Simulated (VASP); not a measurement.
# HfN (Fm-3m) in VASP: notebook

The runs below take HfN through relaxation of cell and atoms, single point, with PBE, LDA, PBEsol, r2SCAN.

All numbers are computed with VASP 6.6.1; they aren't measurements. Logs are shortened: lines on timing, memory, paths and dates and some standing lists are left out, and cuts for length are marked.

**1. The cell of the first run**

Symmetry: Fm-3m, No. 225, cubic system. Conventional cell: a = 4.512 Å, b = 4.512 Å, c = 4.512 Å, α = 90.00°, β = 90.00°, γ = 90.00°. Within 3.0 Å of Hf (site symmetry m-3m) lie 6 N at 2.26 Å. Within 3.0 Å of N (site symmetry m-3m) lie 6 Hf at 2.26 Å.

**2. Relaxation of cell and atoms, PBE**

INCAR

```
  PREC = Accurate
  ENCUT = 600
  EDIFF = 1E-7
  ISMEAR = 1
  SIGMA = 0.1
  LREAL = F
  LASPH = T
  NELM = 120
  ALGO = Normal
  ISIF = 3
  LWAVE = F
  LCHARG = F
  GGA = PE
  IBRION = 2
  NSW = 80
  EDIFFG = -0.005
  GGA_COMPAT = F
  NELMIN = 4
```

KPOINTS

```
Automatic mesh
0
Gamma
  15 15 15
```

POSCAR

```
HfN
1.0
    0.0000000000      2.2558601000      2.2558601000
    2.2558601000      0.0000000000      2.2558601000
    2.2558601000      2.2558601000      0.0000000000
Hf N
1 1
Direct
    0.0000000000      0.0000000000      0.0000000000
    0.5000000000      0.5000000000      0.5000000000
```

Potentials or basis: VASP PAW PBE potentials, release 64 (Hf_pv, N).

Launch:

```console
cat potpaw_PBE.64/Hf_pv/POTCAR potpaw_PBE.64/N/POTCAR > POTCAR
mpirun -np 1 vasp_std > vasp.out
```

OUTCAR:

```text
PREC = Accurate
   ENCUT = 600
   EDIFF = 1E-7
   ISMEAR = 1
   LREAL = F
   LASPH = T
   NELM = 120
   ISIF = 3
   GGA = PE
   IBRION = 2
   NSW = 80
   EDIFFG = -0.005
   NELMIN = 4

 ion  position               nearest neighbor table
   1  0.000  0.000  0.000-   2 2.26   2 2.26   2 2.26   2 2.26   2 2.26   2 2.26
   2  0.500  0.500  0.500-   1 2.26   1 2.26   1 2.26   1 2.26   1 2.26   1 2.26

  LATTYP: Found a face centered cubic cell.
 ALAT       =     4.5117202000

  Lattice vectors:

 A1 = (   0.0000000000,   2.2558601000,   2.2558601000)
 A2 = (   2.2558601000,   0.0000000000,   2.2558601000)
 A3 = (   2.2558601000,   2.2558601000,   0.0000000000)

Analysis of symmetry for initial positions (statically):
=====================================================================
 Subroutine PRICEL returns:
 Original cell was already a primitive cell.

 Routine SETGRP: Setting up the symmetry group for a
 face centered cubic supercell.

 Subroutine GETGRP returns: Found 48 space group operations
 (whereof 48 operations were pure point group operations)
 out of a pool of 48 trial point group operations.

The static configuration has the point symmetry O_h .

Analysis of symmetry for dynamics (positions and initial velocities):
=====================================================================
 Subroutine PRICEL returns:
 Original cell was already a primitive cell.

 Routine SETGRP: Setting up the symmetry group for a
 face centered cubic supercell.

 Subroutine GETGRP returns: Found 48 space group operations
 (whereof 48 operations were pure point group operations)
 out of a pool of 48 trial point group operations.

The dynamic configuration has the point symmetry O_h .

 Subroutine INISYM returns: Found 48 space group operations
 (whereof 48 operations are pure point group operations),
 and found     1 'primitive' translations

----------------------------------------------------------------------------------------

                                     Primitive cell

  volume of cell :      22.9597

  direct lattice vectors                    reciprocal lattice vectors
     0.000000000  2.255860100  2.255860100    -0.221644950  0.221644950  0.221644950
     2.255860100  0.000000000  2.255860100     0.221644950 -0.221644950  0.221644950
     2.255860100  2.255860100  0.000000000     0.221644950  0.221644950 -0.221644950

  length of vectors
     3.190267948  3.190267948  3.190267948     0.383900315  0.383900315  0.383900315

  position of ions in fractional coordinates (direct lattice)
     0.000000000  0.000000000  0.000000000
     0.500000000  0.500000000  0.500000000

  ion indices of the primitive-cell ions
   primitive index   ion index
                 1           1
                 2           2

----------------------------------------------------------------------------------------

 KPOINTS: Automatic mesh

Automatic generation of k-mesh.
 Grid dimensions read from file:
 generate k-points for:   15   15   15

 Generating k-lattice:

  Cartesian coordinates                     Fractional coordinates (reciprocal lattice)
    -0.014776330  0.014776330  0.014776330     0.066666667  0.000000000  0.000000000
     0.014776330 -0.014776330  0.014776330     0.000000000  0.066666667  0.000000000
     0.014776330  0.014776330 -0.014776330     0.000000000  0.000000000  0.066666667

  Length of vectors
     0.025593354  0.025593354  0.025593354

  Shift w.r.t. Gamma in fractional coordinates (k-lattice)
     0.000000000  0.000000000  0.000000000

 Subroutine IBZKPT returns following result:
 ===========================================

 Found    120 irreducible k-points:

 Following reciprocal coordinates:
            Coordinates               Weight
  0.000000  0.000000  0.000000      1.000000
  0.066667  0.000000  0.000000      8.000000
  0.133333  0.000000  0.000000      8.000000
  0.200000  0.000000  0.000000      8.000000
  0.266667  0.000000  0.000000      8.000000
  0.333333  0.000000  0.000000      8.000000
[... 16 lines left out ...]
  0.133333  0.133333  0.000000      6.000000
  0.200000  0.133333  0.000000     24.000000
 [... further k-points ...]
   k-points           NKPTS =    120   k-points in BZ     NKDIM =    120   number of bands    NBANDS=     11
   number of dos      NEDOS =    301   number of ions     NIONS =      2
   total plane-waves  NPLWV =  21952
   dimension x,y,z NGX =    28 NGY =   28 NGZ =   28
   dimension x,y,z NGXF=    56 NGYF=   56 NGZF=   56
   ions per type =               1   1
   NGX,Y,Z   is equivalent  to a cutoff of  14.59, 14.59, 14.59 a.u.
   NGXF,Y,Z  is equivalent  to a cutoff of  29.18, 29.18, 29.18 a.u.
 SYSTEM =  unknown system
   PREC   = accura    normal or accurate (medium, high low for compatibility)
   ISTART =      0    job   : 0-new  1-cont  2-samecut
   ICHARG =      2    charge: 1-file 2-atom 10-const
   ISPIN  =      1    spin polarized calculation?
   LNONCOLLINEAR =      F non collinear calculations
   LSORBIT =      F    spin-orbit coupling
   LASPH  =      T    aspherical Exc in radial PAW
   ENCUT  =  600.0 eV  44.10 Ry    6.64 a.u.   6.37  6.37  6.37*2*pi/ulx,y,z
   NELM   =    120;   NELMIN=  4; NELMDL= -5     # of ELM steps
   EDIFF  = 0.1E-06   stopping-criterion for ELM
   LREAL  =      F    real-space projection
   EDIFFG = -.5E-02   stopping-criterion for IOM
   NSW    =     80    number of steps for IOM
   IBRION =      2    ionic relax: 0-MD 1-quasi-New 2-CG
   NFREE  =      1    steps in history (QN), initial steepest desc. (CG)
   ISIF   =      3    stress and relaxation
   ISYM   =      2    0-nonsym 1-usesym 2-fastsym
   POTIM  = 0.5000    time-step for ionic-motion
   TEBEG  =    0.0;   TEEND  =   0.0 temperature during run
   PSTRESS=    0.0 pullay stress
   NELECT =      15.0000    total number of electrons
   NUPDOWN=      -1.0000    fix difference up-down
   EMIN   =  10.00;   EMAX   =-10.00  energy-range for DOS
   EFERMI =   0.00;   METHOD = LEGACY
   ISMEAR =     1;   SIGMA  =   0.10  broadening in eV -4-tet -1-fermi 0-gaus
   EFERMI_NEDOS =   21; number of points for ismear=-14 and -15
   IALGO  =     38    algorithm
   IMIX   =      4    mixing-type and parameters
     AMIX     =   0.40;   BMIX     =  1.00
     AMIX_MAG =   1.60;   BMIX_MAG =  1.00
  volume/ion in A,a.u.               =      11.48        77.47
  Fermi-wavevector in a.u.,A,eV,Ry     =   1.420528  2.684408 27.455188  2.017899
  Thomas-Fermi vector in A             =   2.541434
   LORBIT       =      0    0 simple, 1 ext, 2 COOP (PROOUT), +10 PAW based schemes
   GGA     = PE    functional components
   LHFCALC =     F    Hartree Fock is set to
   AEXX    =    0.0000 exact exchange contribution
   IVDW    =     0    specifies the selected vdW correction
   LEPSILON=     F    determine dielectric tensor
   LRPA    =     F    only Hartree local field effects (RPA)
 conjugate gradient relaxation of ions
 non-spin polarized calculation
 Methfessel and Paxton  Order N= 1 SIGMA  =   0.10
  energy-cutoff  :      600.00
  volume of cell :       22.96
 maximum number of plane-waves:       785
 NGX is ok and might be reduce to    28

--------------------------------------- Ionic step        1  -------------------------------------------

 number of electron      15.0000002 magnetization

 Free energy of the ion-electron system (eV)
  ---------------------------------------------------
  ext. energy  EPLUGINS =         0.00000000
  ---------------------------------------------------
  free energy    TOTEN  =       -21.75480510 eV

  energy without entropy =      -21.75496912  energy(sigma->0) =      -21.75485977

------------------------ aborting loop because EDIFF is reached ----------------------------------------

  FORCE on cell =-STRESS in cart. coord.  units (eV):
  Direction    XX          YY          ZZ          XY          YZ          ZX
  --------------------------------------------------------------------------------------
  -------------------------------------------------------------------------------------
  Total        0.5875153      0.5875153      0.5875153      0.0000000      0.0000000     -0.0000000
  in kB       40.9980605     40.9980605     40.9980605      0.0000000      0.0000000     -0.0000000
  external PRESSURE =      40.9980605 kB  Pullay stress =       0.0000000 kB
[... 57 lines left out ...]
  energy  without entropy=      -21.7446523363  energy(sigma->0) =      -21.74453110

--------------------------------------- Ionic step        3  -------------------------------------------

 number of electron      15.0000001 magnetization

 Free energy of the ion-electron system (eV)
  ---------------------------------------------------
  ext. energy  EPLUGINS =         0.00000000
  ---------------------------------------------------
  free energy    TOTEN  =       -21.75907456 eV

  energy without entropy =      -21.75924179  energy(sigma->0) =      -21.75913030

 E-fermi :   8.3143     XC(G=0): -12.6770

 val. band max:        8.2813996325   @ k =   0.2667   0.0667   0.0000
 cond. band min:       8.3299236703   @ k =  -0.1333   0.0667   0.0000
 fundamental gap:      0.0485240378
 Fermi energy:         8.3143201050

 k-point     1 :       0.0000    0.0000    0.0000
  band No.  band energies     occupation
      1     -22.9028      2.00000
      2     -22.9028      2.00000
      3     -22.9028      2.00000
      4      -9.1594      2.00000
      5       5.2725      2.00000
      6       5.2725      2.00000
      7       5.2725      2.00000
      8       7.9503      2.00000
      9       7.9503      2.00000
     10       7.9503      2.00000
     11       9.9853     -0.00000
[... 309 lines left out ...]
 k-point    24 :       0.2000    0.1333    0.0000
  band No.  band energies     occupation
      1     -23.1685      2.00000
      2     -22.9765      2.00000
      3     -22.9672      2.00000
      4      -8.4113      2.00000
      5       2.4111      2.00000
      6       4.3492      2.00000
      7       4.4732      2.00000
      8       7.0272      2.00000
      9       9.8347     -0.00000
     10       9.8854     -0.00000
     11      10.9639      0.00000

 [... further k-points ...]

------------------------ aborting loop because EDIFF is reached ----------------------------------------

  FORCE on cell =-STRESS in cart. coord.  units (eV):
  Direction    XX          YY          ZZ          XY          YZ          ZX
  --------------------------------------------------------------------------------------
  -------------------------------------------------------------------------------------
  Total       -0.0029405     -0.0029405     -0.0029405      0.0000000      0.0000000      0.0000000
  in kB       -0.2021861     -0.2021861     -0.2021861      0.0000000      0.0000000      0.0000000
  external PRESSURE =      -0.2021861 kB  Pullay stress =       0.0000000 kB
[... 17 lines left out ...]
  FREE ENERGIE OF THE ION-ELECTRON SYSTEM (eV)
  ---------------------------------------------------
  free  energy   TOTEN  =       -21.7590745570 eV

  energy  without entropy=      -21.7592417865  energy(sigma->0) =      -21.75913030

 reached required accuracy - stopping structural energy minimisation
```

Run time: 2.9 min. Hardware: 1 thread of Oxide Virtual Turin-like, shared host; peak memory 0.17 GiB.

Results:

```yaml
Free_energy: -21.7591 eV
Relaxed_volume: 11.65 Å³/atom
Relaxed_cell: a = 3.206 Å, b = 3.206 Å, c = 3.206 Å, α = 60.00°, β = 60.00°, γ = 60.00°
Space_group_after_relaxing_to_0.1_Å: Fm-3m (No. 225)
Energy_gained_by_relaxing: 2.1 meV/atom
Ionic_steps: 3
Pressure_after_relaxing: 0.0 GPa
Band_gap_on_the_k_mesh: zero (an odd number of electrons rules out a gap without spin polarisation)
```

Step by step:
| step | energy change (eV) | largest force (eV/Å) | pressure (GPa) | volume (Å³) |
| --- | --- | --- | --- | --- |
| 1 | 0.0000 | 0.0000 | 4.10 | 22.96 |
| 2 | 0.0103 | 0.0000 | -7.01 | 23.95 |
| 3 | -0.0043 | 0.0000 | -0.02 | 23.30 |

Final structure:
```
CELL_PARAMETERS angstrom
0.00000 2.26700 2.26700
2.26700 0.00000 2.26700
2.26700 2.26700 0.00000
ATOMIC_POSITIONS crystal
Hf 0.00000 0.00000 0.00000
N 0.50000 0.50000 0.50000
```

Levels at points of the mesh, in eV from the Fermi level:
```
           k point  band 5  band 6  band 7  band 8  band 9  band 10  band 11
(0.00, 0.00, 0.00)   -3.04   -3.04   -3.04   -0.36   -0.36    -0.36     1.67
```

Caveat: spin-orbit coupling is left out, which moves the levels of the heavy elements; an odd number of electrons without spin polarisation forces a metal; a magnetic or distorted state may lie lower.

(Part 1 of 2 ends here.)

The gap in the log of VASP goes by the Fermi energy; the results here count the filled bands.